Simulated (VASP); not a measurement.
Runs of VASP 6.6.1 on ZnO. The structure is that of space group P6_3mc (No. 186), or close to it. The cells are those of the table. 

```tsv
task	cell	cutoff (eV)	gap on the mesh (eV)	pressure (GPa)
single point	a = 3.208, b = 3.208, c = 5.179 Å, angles 90.0, 90.0, 120.0°, 4 atoms	520	0.72	4.1
single point	a = 3.198, b = 3.222, c = 5.214 Å, angles 90.0, 90.0, 119.8°, 4 atoms	520	0.68	(a)
relaxation of shape and atoms at fixed volume	relaxed from a = 3.186, b = 3.186, c = 5.144 Å, angles 90.0, 90.0, 120.0°, 4 atoms	600	0.75	7.3
single point	a = 3.273, b = 3.273, c = 5.283 Å, angles 90.0, 90.0, 120.0°, 4 atoms	520	0.63	(b)
single point	a = 3.186, b = 3.186, c = 5.144 Å, angles 90.0, 90.0, 120.0°, 4 atoms	520	0.75	7.7
relaxation of shape and atoms at fixed volume	relaxed from a = 3.273, b = 3.273, c = 5.283 Å, angles 90.0, 90.0, 120.0°, 4 atoms	600	0.63	-4.5
relaxation of shape and atoms at fixed volume	relaxed from a = 3.251, b = 3.251, c = 5.249 Å, angles 90.0, 90.0, 120.0°, 4 atoms	600	0.66	-2.0
single point	a = 3.251, b = 3.251, c = 5.249 Å, angles 90.0, 90.0, 120.0°, 4 atoms	520	0.66	-1.8
```

Alike in all rows: level PBEsol; potentials or basis VASP PAW PBE potentials, release 64 (Zn, O); no spin polarisation; k mesh 12 × 12 × 6; smearing gaussian 0.05 eV.

**Question.** Fill in the values left out.

**Answer.** (a) 2.3; (b) -4.4.

Caveats: the PAW data sets were made with another functional, which shifts forces and pressure a little; the relaxation stopped at its first step, so nothing moved (some runs).

Wall-clock times with 4 atoms in the input: PBEsol single point (5 runs), 63 s to 2.2 min each; PBEsol cell relaxation (3 runs), 78 s to 3.2 min each. They ran on one MPI rank of AMD EPYC 7R13 or AMD EPYC 7R43 (Zen 3). Launch command: `mpirun -np 1 vasp_std > vasp.out`. This isn't a like-for-like benchmark. The hosts were shared with other jobs, which can slow a run.
